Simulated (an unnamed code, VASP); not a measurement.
## Ta2PbO3 in VASP and in the unnamed code

```
Ta Pb O
1.0
     5.29760    0.00000    0.00000
    -2.64880    4.58785    0.00000
     0.00000    0.00000    3.75114
Ta Pb O
2 1 3
Cartesian
  0.0000 3.0586 0.0000
  2.6488 1.5293 0.0000
  0.0000 0.0000 0.0000
  2.6488 0.0000 0.0000
  -1.3244 2.2939 0.0000
  1.3244 2.2939 0.0000
```

Alike in both runs: task relaxation of cell and atoms; functional PBE; k mesh 4 × 4 × 4; occupations gaussian, width 0.2 eV; no spin polarisation.

|  | VASP | unnamed code |
| --- | --- | --- |
| version | VASP 6.6.1 | unnamed code |
| potentials or method | VASP PAW PBE potentials, release 64 (Ta_pv, Pb_d, O), cutoff 600 eV | scalar-relativistic, plane waves, PAW |
| valence electrons in the cell | 54 | 58 |

|  | VASP | unnamed code | unnamed code less VASP |
| --- | --- | --- | --- |
| gap on the k mesh at the Fermi level, each at its own relaxed structure (eV) | none | none | - |
| relaxed volume (Å³/atom) | 19.09 | 19.21 | +0.119 |
| relaxed cell length with the largest relative difference (Å) | 3.006 | 3.018 | +0.0129 |

A gap of «none» marks a metal or a gap that the smearing closes. VASP's potentials hold 54 valence electrons a cell and the unnamed code's 58, so a difference there can come from the potentials and not from the codes.

The k mesh is coarse, so the values compare programs but aren't converged. Neither program's run includes spin-orbit coupling. Noted on VASP's run: the volume moved by over 15 %.

Cost of the runs:

- unnamed code: 91 s of wall time on 1 thread of an Intel Xeon at 2.5 GHz (Skylake/Cascade Lake), started by `dft run input.yaml --threads 1 --pin off --max-ram 2560MiB --backend cpu --events-out ev --progress --plain --runs-dir out`.

Each run was timed once on a shared host, so it is rough. The unnamed code's time covers its whole relaxation, of 11 steps. The unnamed code was a development build. These times show the scale of the cost.
